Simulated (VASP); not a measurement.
# LaZn26Se27 (a cell with a defect) in VASP: single point with PBE

Aim: the single point of LaZn26Se27 (a cell with a defect) with PBE.

Everything below comes from runs of VASP 6.6.1. Logs are shortened: lines on timing, memory, paths and dates and some standing lists are left out, and cuts for length are marked.

### 1 The cell of the first run

The cell holds a defect, 54 atoms: a = 12.023 Å, b = 12.023 Å, c = 12.023 Å, α = 60.00°, β = 60.00°, γ = 60.00°.

### 2 Single point, PBE

The input, INCAR:

```
SYSTEM = LaZn26Se27
  PREC = Accurate
  ENCUT = 520
  EDIFF = 1E-6
  ISMEAR = -1
  SIGMA = 0.01
  LREAL = Auto
  LASPH = .True.
  NELM = 100
  ALGO = Normal
  ISIF = 2
  LWAVE = .False.
  LCHARG = .True.
  GGA = PE
  LELF = .True.
  LVHAR = .True.
  NBANDS = 276
  NELECT = 484.0
  LUSENCCL = .False.
```

The input, KPOINTS:

```
regular mesh
0
Gamma
  2 2 2
  0 0 0
```

The input, POSCAR:

```
LaZn26Se27
1.0
    0.0000000000      8.5014000000      8.5014000000
    8.5014000000      0.0000000000      8.5014000000
    8.5014000000      8.5014000000      0.0000000000
La Zn Se
1 26 27
Direct
    0.0000000000      0.0000000000      0.0000000000
   -0.0021441159     -0.0021441159      0.3426169578
   -0.0021441159     -0.0021441159      0.6616712741
   -0.0021441159      0.3426169578     -0.0021441159
   -0.0011662142      0.3337220714      0.3337220714
   -0.0021441159      0.3426169578      0.6616712741
   -0.0021441159      0.6616712741     -0.0021441159
   -0.0021441159      0.6616712741      0.3426169578
   -0.0008784727      0.6669594909      0.6669594909
    0.3426169578     -0.0021441159     -0.0021441159
    0.3337220714     -0.0011662142      0.3337220714
    0.3426169578     -0.0021441159      0.6616712741
    0.3337220714      0.3337220714     -0.0011662142
    0.3337220714      0.3337220714      0.3337220714
    0.3340580645      0.3340580645      0.6659419355
    0.3426169578      0.6616712741     -0.0021441159
    0.3340580645      0.6659419355      0.3340580645
    0.3340580645      0.6659419355      0.6659419355
    0.6616712741     -0.0021441159     -0.0021441159
    0.6616712741     -0.0021441159      0.3426169578
    0.6669594909     -0.0008784727      0.6669594909
    0.6616712741      0.3426169578     -0.0021441159
    0.6659419355      0.3340580645      0.3340580645
    0.6659419355      0.3340580645      0.6659419355
    0.6669594909      0.6669594909     -0.0008784727
    0.6659419355      0.6659419355      0.3340580645
    0.6669594909      0.6669594909      0.6669594909
    0.0952779879      0.0952779879      0.0952779879
    0.0841487716      0.0841487716      0.4158512284
    0.0952779879      0.0952779879      0.7141660363
    0.0841487716      0.4158512284      0.0841487716
    0.0841487716      0.4158512284      0.4158512284
    0.0837843334      0.4170769726      0.7495693470
    0.0952779879      0.7141660363      0.0952779879
    0.0837843334      0.7495693470      0.4170769726
    0.0837843334      0.7495693470      0.7495693470
    0.4158512284      0.0841487716      0.0841487716
    0.4158512284      0.0841487716      0.4158512284
    0.4170769726      0.0837843334      0.7495693470
    0.4158512284      0.4158512284      0.0841487716
    0.4167246628      0.4167246628      0.4167246628
    0.4167246628      0.4167246628      0.7498260117
    0.4170769726      0.7495693470      0.0837843334
    0.4167246628      0.7498260117      0.4167246628
    0.4170769726      0.7495693470      0.7495693470
    0.7141660363      0.0952779879      0.0952779879
    0.7495693470      0.0837843334      0.4170769726
    0.7495693470      0.0837843334      0.7495693470
    0.7495693470      0.4170769726      0.0837843334
    0.7498260117      0.4167246628      0.4167246628
    0.7495693470      0.4170769726      0.7495693470
    0.7495693470      0.7495693470      0.0837843334
    0.7495693470      0.7495693470      0.4170769726
    0.7500000000      0.7500000000      0.7500000000
```

Potentials or basis: VASP PAW PBE potentials, release 64 (La, Zn, Se).

Started as:

```bash
$ cat potpaw_PBE.64/La/POTCAR potpaw_PBE.64/Zn/POTCAR potpaw_PBE.64/Se/POTCAR > POTCAR
$ mpirun -np 1 vasp_std > vasp.out
```

OUTCAR:

```text
SYSTEM = LaZn26Se27
   PREC = Accurate
   ENCUT = 520
   EDIFF = 1E-6
   ISMEAR = -1
   LREAL = Auto
   LASPH = .True.
   NELM = 100
   ISIF = 2
   GGA = PE
   NELECT = 484.0

 ion  position               nearest neighbor table
   1  0.000  0.000  0.000-  28 2.81  30 2.81  34 2.81  46 2.81
   2  0.998  0.998  0.343-  29 2.41  35 2.44  47 2.44  28 2.45
   3  0.998  0.998  0.662-  29 2.41  36 2.44  48 2.44  30 2.45
   4  0.998  0.343  0.998-  31 2.41  33 2.44  49 2.44  28 2.45
   5  0.999  0.334  0.334-  50 2.44  31 2.45  29 2.45  32 2.45
   6  0.998  0.343  0.662-  32 2.41  33 2.44  51 2.44  30 2.45
[... 46 lines left out ...]
  53  0.750  0.750  0.417-   8 2.44  20 2.44  27 2.45  26 2.46
  54  0.750  0.750  0.750-   9 2.45  21 2.45  25 2.45  27 2.45

  LATTYP: Found a face centered cubic cell.
 ALAT       =    17.0028000000

  Lattice vectors:

 A1 = (   0.0000000000,   8.5014000000,   8.5014000000)
 A2 = (   8.5014000000,   0.0000000000,   8.5014000000)
 A3 = (   8.5014000000,   8.5014000000,   0.0000000000)

Analysis of symmetry for initial positions (statically):
=====================================================================
 Subroutine PRICEL returns:
 Original cell was already a primitive cell.

 Routine SETGRP: Setting up the symmetry group for a
 face centered cubic supercell.

 Subroutine GETGRP returns: Found 24 space group operations
 (whereof 24 operations were pure point group operations)
 out of a pool of 48 trial point group operations.

The static configuration has the point symmetry T_d .

Analysis of symmetry for dynamics (positions and initial velocities):
=====================================================================
 Subroutine PRICEL returns:
 Original cell was already a primitive cell.

 Routine SETGRP: Setting up the symmetry group for a
 face centered cubic supercell.

 Subroutine GETGRP returns: Found 24 space group operations
 (whereof 24 operations were pure point group operations)
 out of a pool of 48 trial point group operations.

The dynamic configuration has the point symmetry T_d .

 Subroutine INISYM returns: Found 24 space group operations
 (whereof 24 operations are pure point group operations),
 and found     1 'primitive' translations

----------------------------------------------------------------------------------------

                                     Primitive cell

  volume of cell :    1228.8570
[... 175 lines left out ...]
   IBRION =     -1    ionic relax: 0-MD 1-quasi-New 2-CG
   NFREE  =      0    steps in history (QN), initial steepest desc. (CG)
   ISIF   =      2    stress and relaxation
   ISYM   =      2    0-nonsym 1-usesym 2-fastsym
   POTIM  = 0.5000    time-step for ionic-motion
   TEBEG  =    0.0;   TEEND  =   0.0 temperature during run
   PSTRESS=    0.0 pullay stress
   NELECT =     484.0000    total number of electrons
   NUPDOWN=      -1.0000    fix difference up-down
   EMIN   =  10.00;   EMAX   =-10.00  energy-range for DOS
   EFERMI =   0.00;   METHOD = LEGACY
   ISMEAR =    -1;   SIGMA  =   0.01  broadening in eV -4-tet -1-fermi 0-gaus
   EFERMI_NEDOS =   21; number of points for ismear=-14 and -15
   IALGO  =     38    algorithm
   IMIX   =      4    mixing-type and parameters
     AMIX     =   0.40;   BMIX     =  1.00
     AMIX_MAG =   1.60;   BMIX_MAG =  1.00
  volume/ion in A,a.u.               =      22.76       153.57
  Fermi-wavevector in a.u.,A,eV,Ry     =   1.200023  2.267714 19.593134  1.440055
  Thomas-Fermi vector in A             =   2.335870
   LORBIT       =      0    0 simple, 1 ext, 2 COOP (PROOUT), +10 PAW based schemes
   GGA     = PE    functional components
   LHFCALC =     F    Hartree Fock is set to
   AEXX    =    0.0000 exact exchange contribution
   IVDW    =     0    specifies the selected vdW correction
   LEPSILON=     F    determine dielectric tensor
   LRPA    =     F    only Hartree local field effects (RPA)
 non-spin polarized calculation
  energy-cutoff  :      520.00
  volume of cell :     1228.86
 maximum number of plane-waves:     33138
 NGX is ok and might be reduce to    90

 number of electron     484.0000110 magnetization

 Free energy of the ion-electron system (eV)
  ---------------------------------------------------
  ext. energy  EPLUGINS =         0.00000000
  ---------------------------------------------------
  free energy    TOTEN  =      -170.00120948 eV

  energy without entropy =     -170.00120948  energy(sigma->0) =     -170.00120948

 E-fermi :   2.1386     XC(G=0):  -9.3504

 val. band max:        1.8409905862   @ k =   0.0000   0.0000   0.0000
 cond. band min:       3.1964229978   @ k =   0.0000   0.0000   0.0000
 fundamental gap:      1.3554324115
 Fermi energy:         2.1386025655

 k-point     1 :       0.0000    0.0000    0.0000
  band No.  band energies     occupation
      1     -30.1996      2.00000
      2     -14.2221      2.00000
      3     -14.2221      2.00000
      4     -14.2221      2.00000
      5     -11.3822      2.00000
      6     -10.8321      2.00000
[... 760 lines left out ...]
    253       5.1796      0.00000
    254       5.2352      0.00000
 [bands above 254 left out]

------------------------ aborting loop because EDIFF is reached ----------------------------------------

  FORCE on cell =-STRESS in cart. coord.  units (eV):
  Direction    XX          YY          ZZ          XY          YZ          ZX
  --------------------------------------------------------------------------------------
  -------------------------------------------------------------------------------------
  Total       21.8699598     21.8699598     21.8699598      0.0000000      0.0000000      0.0000000
  in kB       28.5139392     28.5139392     28.5139392      0.0000000      0.0000000      0.0000000
  external PRESSURE =      28.5139392 kB  Pullay stress =       0.0000000 kB

 VOLUME and BASIS-vectors are now :
 -----------------------------------------------------------------------------
  energy-cutoff  :      520.00
  volume of cell :     1228.86
      direct lattice vectors                 reciprocal lattice vectors
     0.000000000  8.501400000  8.501400000    -0.058813842  0.058813842  0.058813842
     8.501400000  0.000000000  8.501400000     0.058813842 -0.058813842  0.058813842
     8.501400000  8.501400000  0.000000000     0.058813842  0.058813842 -0.058813842

 POSITION                                       TOTAL-FORCE (eV/Angst)
 -----------------------------------------------------------------------------------
      0.00000      0.00000      0.00000        -0.000000     -0.000000     -0.000000
     11.39590     11.39590     16.96634         0.019494      0.019494     -0.030599
     14.10830     14.10830     16.96634        -0.019494     -0.019494     -0.030599
     11.39590     16.96634     11.39590         0.019494     -0.030599      0.019494
      5.67421     11.32859     11.32859         0.009996     -0.009996     -0.009996
      8.53786     14.10830     11.39590         0.030599     -0.019494      0.019494
[... 46 lines left out ...]
      9.91813      9.91813     12.74478        -0.012774     -0.012774      0.004616
     12.75210     12.75210     12.75210        -0.000000     -0.000000     -0.000000
 -----------------------------------------------------------------------------------
    total drift:                                0.000010      0.000010      0.000007

  FREE ENERGIE OF THE ION-ELECTRON SYSTEM (eV)
  ---------------------------------------------------
  free  energy   TOTEN  =      -170.0012094769 eV

  energy  without entropy=     -170.0012094769  energy(sigma->0) =     -170.00120948
```

Run time: 3.3 min. Hardware: 1 × NVIDIA H100 80GB with 1 thread of Intel Xeon 8481C, shared host; peak memory 2.2 GiB.

What came out:

```
Free energy   : -170.0012 eV
Largest force : 0.046 eV/Å
```

Forces in eV/Å, atoms in the order of the input:
```
La   0.000  0.000  0.000
Zn   0.019  0.019 -0.031
Zn  -0.019 -0.019 -0.031
Zn   0.019 -0.031  0.019
Zn   0.010 -0.010 -0.010
Zn   0.031 -0.019  0.019
Zn  -0.019 -0.031 -0.019
Zn   0.031  0.019 -0.019
Zn  -0.005  0.005  0.005
Zn  -0.031  0.019  0.019
Zn  -0.010  0.010 -0.010
Zn  -0.019  0.031  0.019
Zn  -0.010 -0.010  0.010
Zn   0.010  0.010  0.010
Zn   0.000  0.000 -0.002
Zn  -0.019  0.019  0.031
Zn   0.000 -0.002  0.000
Zn   0.002  0.000  0.000
Zn  -0.031 -0.019 -0.019
Zn   0.019  0.031 -0.019
Zn   0.005 -0.005  0.005
Zn   0.019 -0.019  0.031
Zn  -0.002  0.000  0.000
Zn   0.000  0.002  0.000
Zn   0.005  0.005 -0.005
Zn   0.000  0.000  0.002
Zn  -0.005 -0.005 -0.005
Se  -0.027 -0.027 -0.027
Se   0.000  0.000  0.029
Se   0.027  0.027 -0.027
Se   0.000  0.029  0.000
Se  -0.029  0.000  0.000
Se  -0.013  0.013 -0.005
Se   0.027 -0.027  0.027
Se  -0.013 -0.005  0.013
Se   0.005  0.013  0.013
Se   0.029  0.000  0.000
Se   0.000 -0.029  0.000
Se   0.013 -0.013 -0.005
Se   0.000  0.000 -0.029
Se   0.004  0.004  0.004
Se  -0.004 -0.004  0.004
Se   0.013 -0.005 -0.013
Se  -0.004  0.004 -0.004
Se   0.005 -0.013 -0.013
Se  -0.027  0.027  0.027
Se  -0.005 -0.013  0.013
Se   0.013  0.005  0.013
Se  -0.005  0.013 -0.013
Se   0.004 -0.004 -0.004
Se  -0.013  0.005 -0.013
Se   0.013  0.013  0.005
Se  -0.013 -0.013  0.005
Se   0.000  0.000  0.000
```

Levels at points of the mesh, in eV from the Fermi level:
```csv
k point,band 239,band 240,band 241,band 242,band 243,band 244,band 245,band 246
"(0.00, 0.00, 0.00)",-0.84,-0.30,-0.30,-0.30,1.06,2.14,2.29,2.29
"(0.50, 0.00, 0.00)",-0.60,-0.60,-0.46,-0.46,2.08,2.26,2.31,2.46
"(0.50, 0.50, 0.00)",-0.70,-0.63,-0.63,-0.61,2.33,2.37,2.48,2.48
```

Caveat: the cell carries a net charge on a neutralising background, which shifts energy and pressure; the cell is charged against a uniform background, so pressure and absolute levels hang on convention; spin-orbit coupling is left out, which moves the levels of the heavy elements.
